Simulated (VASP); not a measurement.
The system is Ta.

```
Ta
1.0
     2.86010    0.00000    0.00000
    -0.95337    2.69653    0.00000
    -0.95337   -1.34826    2.33526
Ta
1
Direct
  0.00000 0.00000 0.00000
```

* Program: VASP 6.6.1
* Task: relaxation of cell and atoms
* Functional: RPBE
* Potentials or basis: VASP PAW PBE potentials, release 64 (Ta_pv)
* Cutoff: 500 eV
* k mesh: 13 × 13 × 13
* Occupations: fermi-dirac, width 0.1 eV
* Spin: no spin polarisation

At the start: pressure 7.0 GPa; volume 18.01 Å³/atom.

Where does the relaxation end?

Over 4 steps the energy falls by 13.6 meV/atom and the volume is 18.65 Å³/atom (+3.5 %); space group Im-3m (No. 229, to 0.1 Å) before and after.

The path:
```tsv
step	energy change (eV)	largest force (eV/Å)	pressure (GPa)	volume (Å³)
1	0.0000	0.0000	7.04	18.01
2	0.0502	0.0000	-12.70	20.15
3	-0.0136	0.0000	-0.17	18.66
4	-0.0136	0.0000	-0.01	18.65
```

Final structure:
```
Ta
1.0
     2.89341    0.00000    0.00000
    -0.96447    2.72794    0.00000
    -0.96447   -1.36397    2.36246
Ta
1
Direct
  0.00000 0.00000 0.00000
```

Caveat: the PAW data sets were made with another functional, which shifts forces and pressure a little.

Cost: the RPBE cell relaxation behind this took 28 s (wall time) on one MPI rank of Intel Xeon 8481C. The command was `mpirun -np 1 vasp_std > vasp.out`. The host was shared with other jobs, which can slow a run.
